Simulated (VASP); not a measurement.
# K (Fd-3m) in VASP: a series of runs

K is run at these levels: PBEsol; tasks: single point.

Everything below comes from runs of VASP 6.6.1. Logs are shortened: lines on timing, memory, paths and dates and some standing lists are left out, and cuts for length are marked.

## (1) The cell of the first run

The structure is cubic, space group Fd-3m (No. 227). The conventional cell has a = 9.412 Å, b = 9.412 Å, c = 9.412 Å, α = 90.00°, β = 90.00°, γ = 90.00°. K (site symmetry -43m) has 4 K at 4.08 Å within 5.3 Å.

This isn't the form of K at room conditions, which is bcc.

## (2) Single point, PBEsol

File INCAR:

```
  PREC = Accurate
  ENCUT = 500
  EDIFF = 1E-6
  ISMEAR = 0
  SIGMA = 0.1
  LREAL = False
  LASPH = True
  NELM = 120
  ALGO = Normal
  ISIF = 2
  LWAVE = False
  LCHARG = True
  GGA = PS
  LELF = True
  LVHAR = True
  NBANDS = 16
  GGA_COMPAT = False
```

File KPOINTS:

```
regular mesh
0
Gamma
  4 4 4
```

File POSCAR:

```
K
1.0
    0.0000000000      4.7061671621      4.7061671621
    4.7061671621      0.0000000000      4.7061671621
    4.7061671621      4.7061671621      0.0000000000
K
2
Direct
    0.0000000000      0.0000000000      0.0000000000
    0.2500000000      0.2500000000      0.2500000000
```

Potentials or basis: VASP PAW PBE potentials, release 64 (K_sv).

On the command line:

```bash
cat potpaw_PBE.64/K_sv/POTCAR > POTCAR
mpirun -np 1 vasp_std > vasp.out
```

OUTCAR:

```text
PREC = Accurate
   ENCUT = 500
   EDIFF = 1E-6
   ISMEAR = 0
   LREAL = False
   LASPH = True
   NELM = 120
   ISIF = 2
   GGA = PS

 ion  position               nearest neighbor table
   1  0.000  0.000  0.000-
   2  0.250  0.250  0.250-

  LATTYP: Found a face centered cubic cell.
 ALAT       =     9.4123343242

  Lattice vectors:

 A1 = (   0.0000000000,   4.7061671621,   4.7061671621)
 A2 = (   4.7061671621,   0.0000000000,   4.7061671621)
 A3 = (   4.7061671621,   4.7061671621,   0.0000000000)

Analysis of symmetry for initial positions (statically):
=====================================================================
 Subroutine PRICEL returns:
 Original cell was already a primitive cell.

 Routine SETGRP: Setting up the symmetry group for a
 face centered cubic supercell.

 Subroutine GETGRP returns: Found 48 space group operations
 (whereof 24 operations were pure point group operations)
 out of a pool of 48 trial point group operations.

The static configuration has the point symmetry T_d .
 The point group associated with its full space group is O_h .

Analysis of symmetry for dynamics (positions and initial velocities):
=====================================================================
 Subroutine PRICEL returns:
 Original cell was already a primitive cell.

 Routine SETGRP: Setting up the symmetry group for a
 face centered cubic supercell.

 Subroutine GETGRP returns: Found 48 space group operations
 (whereof 24 operations were pure point group operations)
 out of a pool of 48 trial point group operations.

The dynamic configuration has the point symmetry T_d .
 The point group associated with its full space group is O_h .

 Subroutine INISYM returns: Found 48 space group operations
 (whereof 24 operations are pure point group operations),
 and found     1 'primitive' translations

----------------------------------------------------------------------------------------

                                     Primitive cell

  volume of cell :     208.4645

  direct lattice vectors                    reciprocal lattice vectors
     0.000000000  4.706167162  4.706167162    -0.106243570  0.106243570  0.106243570
     4.706167162  0.000000000  4.706167162     0.106243570 -0.106243570  0.106243570
     4.706167162  4.706167162  0.000000000     0.106243570  0.106243570 -0.106243570

  length of vectors
     6.655525427  6.655525427  6.655525427     0.184019261  0.184019261  0.184019261

[... 62 lines left out ...]
   NELM   =    120;   NELMIN=  2; NELMDL= -5     # of ELM steps
   EDIFF  = 0.1E-05   stopping-criterion for ELM
   LREAL  =      F    real-space projection
   EDIFFG = 0.1E-04   stopping-criterion for IOM
   NSW    =      0    number of steps for IOM
   IBRION =     -1    ionic relax: 0-MD 1-quasi-New 2-CG
   NFREE  =      0    steps in history (QN), initial steepest desc. (CG)
   ISIF   =      2    stress and relaxation
   ISYM   =      2    0-nonsym 1-usesym 2-fastsym
   POTIM  = 0.5000    time-step for ionic-motion
   TEBEG  =    0.0;   TEEND  =   0.0 temperature during run
   PSTRESS=    0.0 pullay stress
   NELECT =      18.0000    total number of electrons
   NUPDOWN=      -1.0000    fix difference up-down
   EMIN   =  10.00;   EMAX   =-10.00  energy-range for DOS
   EFERMI =   0.00;   METHOD = LEGACY
   ISMEAR =     0;   SIGMA  =   0.10  broadening in eV -4-tet -1-fermi 0-gaus
   EFERMI_NEDOS =   21; number of points for ismear=-14 and -15
   IALGO  =     38    algorithm
   IMIX   =      4    mixing-type and parameters
     AMIX     =   0.40;   BMIX     =  1.00
     AMIX_MAG =   1.60;   BMIX_MAG =  1.00
  volume/ion in A,a.u.               =     104.23       703.39
  Fermi-wavevector in a.u.,A,eV,Ry     =   0.723583  1.367373  7.123633  0.523572
  Thomas-Fermi vector in A             =   1.813836
   LORBIT       =      0    0 simple, 1 ext, 2 COOP (PROOUT), +10 PAW based schemes
   GGA     = PS    functional components
   LHFCALC =     F    Hartree Fock is set to
   AEXX    =    0.0000 exact exchange contribution
   IVDW    =     0    specifies the selected vdW correction
   LEPSILON=     F    determine dielectric tensor
   LRPA    =     F    only Hartree local field effects (RPA)
 non-spin polarized calculation
 Gauss-broadening in eV      SIGMA  =   0.10
  energy-cutoff  :      500.00
  volume of cell :      208.46
 maximum number of plane-waves:      5346
 NGX is ok and might be reduce to    50

 number of electron      18.0000003 magnetization

 Free energy of the ion-electron system (eV)
  ---------------------------------------------------
  ext. energy  EPLUGINS =         0.00000000
  ---------------------------------------------------
  free energy    TOTEN  =        -1.66089546 eV

  energy without entropy =       -1.65694636  energy(sigma->0) =       -1.65892091

 E-fermi :  -0.6622     XC(G=0):  -4.8499

 val. band max:       -0.7273059017   @ k =   0.5000   0.5000   0.0000
 cond. band min:      -0.4852858244   @ k =  -0.2500   0.5000   0.2500
 fundamental gap:      0.2420200773
 Fermi energy:        -0.6622209554

 k-point     1 :       0.0000    0.0000    0.0000
  band No.  band energies     occupation
      1     -33.2663      2.00000
      2     -33.2494      2.00000
      3     -16.8334      2.00000
      4     -16.8334      2.00000
      5     -16.8334      2.00000
      6     -16.7617      2.00000
[... 129 lines left out ...]
      3     -16.8484      2.00000
      4     -16.8484      2.00000
      5     -16.7983      2.00000
      6     -16.7983      2.00000
[... 8 lines left out ...]
     15       2.1864      0.00000
     16       2.1864      0.00000

------------------------ aborting loop because EDIFF is reached ----------------------------------------

  FORCE on cell =-STRESS in cart. coord.  units (eV):
  Direction    XX          YY          ZZ          XY          YZ          ZX
  --------------------------------------------------------------------------------------
  -------------------------------------------------------------------------------------
  Total       -0.0765489     -0.0765489     -0.0765489      0.0000000      0.0000000     -0.0000000
  in kB       -0.5883255     -0.5883255     -0.5883255      0.0000000      0.0000000     -0.0000000
  external PRESSURE =      -0.5883255 kB  Pullay stress =       0.0000000 kB

 VOLUME and BASIS-vectors are now :
 -----------------------------------------------------------------------------
  energy-cutoff  :      500.00
  volume of cell :      208.46
      direct lattice vectors                 reciprocal lattice vectors
     0.000000000  4.706167162  4.706167162    -0.106243570  0.106243570  0.106243570
     4.706167162  0.000000000  4.706167162     0.106243570 -0.106243570  0.106243570
     4.706167162  4.706167162  0.000000000     0.106243570  0.106243570 -0.106243570

 POSITION                                       TOTAL-FORCE (eV/Angst)
 -----------------------------------------------------------------------------------
      0.00000      0.00000      0.00000        -0.000000      0.000000     -0.000000
      2.35308      2.35308      2.35308         0.000000     -0.000000      0.000000
 -----------------------------------------------------------------------------------
    total drift:                               -0.000000      0.000000      0.000000

  FREE ENERGIE OF THE ION-ELECTRON SYSTEM (eV)
  ---------------------------------------------------
  free  energy   TOTEN  =        -1.6608954607 eV

  energy  without entropy=       -1.6569463648  energy(sigma->0) =       -1.65892091
```

OSZICAR:

```text
N       E                     dE             d eps       ncg     rms          rms(c)
DAV:   1     0.110020339138E+03    0.11002E+03   -0.67218E+03   256   0.825E+02
DAV:   2     0.637342536550E+01   -0.10365E+03   -0.10159E+03   312   0.238E+02
DAV:   3    -0.138871150233E+01   -0.77621E+01   -0.77467E+01   464   0.491E+01
DAV:   4    -0.166486042752E+01   -0.27615E+00   -0.27610E+00   368   0.788E+00
DAV:   5    -0.167026150282E+01   -0.54011E-02   -0.54009E-02   400   0.866E-01    0.170E+00
DAV:   6    -0.166425950944E+01    0.60020E-02   -0.59208E-03   384   0.537E-01    0.116E+00
DAV:   7    -0.166092371610E+01    0.33358E-02   -0.14222E-02   344   0.643E-01    0.154E-01
DAV:   8    -0.166092189626E+01    0.18198E-05   -0.23528E-03   360   0.373E-01    0.532E-02
DAV:   9    -0.166089615483E+01    0.25741E-04   -0.95903E-05   384   0.562E-02    0.174E-02
DAV:  10    -0.166089527434E+01    0.88050E-06   -0.13926E-05   456   0.161E-02    0.660E-03
DAV:  11    -0.166089546072E+01   -0.18639E-06   -0.95929E-07   288   0.810E-03
   1 F= -.16608955E+01 E0= -.16589209E+01  d E =-.394910E-02
```

stdout:

```text
POSCAR found type information on POSCAR K
 POSCAR found :  1 types and       2 ions
 scaLAPACK will be used
 -----------------------------------------------------------------------------
|                                                                             |
|                                                                             |
|     You enforced a specific xc type in the INCAR file but a different       |
|     I HOPE YOU KNOW WHAT YOU ARE DOING!                                     |
|                                                                             |
 -----------------------------------------------------------------------------

 LDA part: xc-table for (Slater+PW92), standard interpolation
 POSCAR, INCAR and KPOINTS ok, starting setup
 FFT: planning ... GRIDC
 FFT: planning ... GRID_SOFT
 FFT: planning ... GRID
 WAVECAR not read
 entering main loop
```

Run time: 34 s. Hardware: 1 thread of Intel Xeon 8481C, shared host; peak memory 0.32 GiB.

What came out:

```
Free energy            : -1.6609 eV
Pressure               : -0.1 GPa
Band gap on the k mesh : zero (bands 9 and 10 overlap by 0.40 eV)
```

Levels at points of the mesh, in eV from the Fermi level:
```tsv
k point	band 6	band 7	band 8	band 9	band 10	band 11	band 12	band 13
(0.00, 0.00, 0.00)	-16.10	-16.10	-16.10	-1.84	2.31	2.31	2.31	2.63
(0.50, 0.00, 0.00)	-16.10	-16.09	-16.09	-0.70	-0.23	2.06	2.06	2.42
(0.50, 0.50, 0.00)	-16.14	-16.09	-16.09	-0.07	-0.07	1.31	1.31	1.65
```

Caveat: the PAW data sets were made with another functional, which shifts forces and pressure a little.

## (3) Single point, PBEsol

File INCAR:

```
SYSTEM = K
PREC = Accurate
ENCUT = 500
EDIFF = 1E-6
ISMEAR = 0
SIGMA = 0.1
LREAL = .False.
LASPH = .True.
NELM = 120
ALGO = Normal
ISIF = 2
LWAVE = .False.
LCHARG = .False.
GGA = PS
NBANDS = 16
GGA_COMPAT = .False.
```

File KPOINTS:

```
regular mesh
0
Gamma
  5 5 5
  0 0 0
```

POSCAR is that of step 2.

Potentials or basis: VASP PAW PBE potentials, release 64 (K_sv).

On the command line:

```bash
cat potpaw_PBE.64/K_sv/POTCAR > POTCAR
mpirun -np 1 vasp_std > vasp.out
```

Run time: 56 s. Hardware: 1 thread of Intel Xeon 8481C, shared host; peak memory 0.32 GiB.

It converged, with:

```
Free energy            : -1.6351 eV
Pressure               : 0.0 GPa
Band gap on the k mesh : zero (filled and empty bands overlap)
```

Levels at points of the mesh, in eV from the Fermi level:
```tsv
k point	band 6	band 7	band 8	band 9	band 10	band 11	band 12	band 13
(0.00, 0.00, 0.00)	-16.03	-16.03	-16.03	-1.79	2.36	2.36	2.36	2.68
```

Caveat: the PAW data sets were made with another functional, which shifts forces and pressure a little.

The gap in the log of VASP goes by the Fermi energy; the results here count the filled bands.